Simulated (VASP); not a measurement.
Write the native input for VASP 6.6.1 that does the following.

```yaml
Task: single point
Functional: PBEsol
Potentials_or_basis: VASP PAW PBE potentials, release 64 (Ac, Te)
Cutoff: 520 eV
k_mesh: 8 × 8 × 4
Occupations: gaussian, width 0.05 eV
Spin: no spin polarisation
Dipole_correction: no
Further_INCAR_settings: ALGO = Normal; EDIFF = 1e-06; NBANDS = 25
```

The structure of AcTe lies in POSCAR:

```
AcTe
1.0
    4.3982609919      0.0000000000      0.0000000000
   -2.1991304960      3.8090057515      0.0000000000
    0.0000000000      0.0000000000      8.6420425785
Ac Te
2 2
Direct
    0.0000000000      0.0000000000      0.0000000000
    0.0000000000      0.0000000000      0.5000000000
    0.3333333333      0.6666666667      0.2500000000
    0.6666666667      0.3333333333      0.7500000000
```

The input as run:

INCAR

```
SYSTEM = AcTe
  PREC = Accurate
  ENCUT = 520
  EDIFF = 1E-6
  ISMEAR = 0
  SIGMA = 0.05
  LREAL = .False.
  LASPH = .True.
  NELM = 100
  ALGO = Normal
  ISIF = 2
  LWAVE = .False.
  LCHARG = .False.
  GGA = PS
  NBANDS = 25
```

KPOINTS

```
regular mesh
0
Gamma
  8 8 4
  0 0 0
```

Potentials or basis: VASP PAW PBE potentials, release 64 (Ac, Te).

Command:

```console
$ cat potpaw_PBE.64/Ac/POTCAR potpaw_PBE.64/Te/POTCAR > POTCAR
$ mpirun -np 1 vasp_std > vasp.out
```

It gave:

* Pressure: 0.4 GPa
* Band gap on the k mesh: zero (bands 17 and 18 overlap by 0.75 eV)

Caveat: the PAW data sets were made with another functional, which shifts forces and pressure a little; spin-orbit coupling is left out, which moves the levels of the heavy elements.

Wall time 69 s on 1 thread of AMD EPYC 9R45 96-Core Processor (Zen 5), with other jobs on the host, peak memory 0.3 GiB.
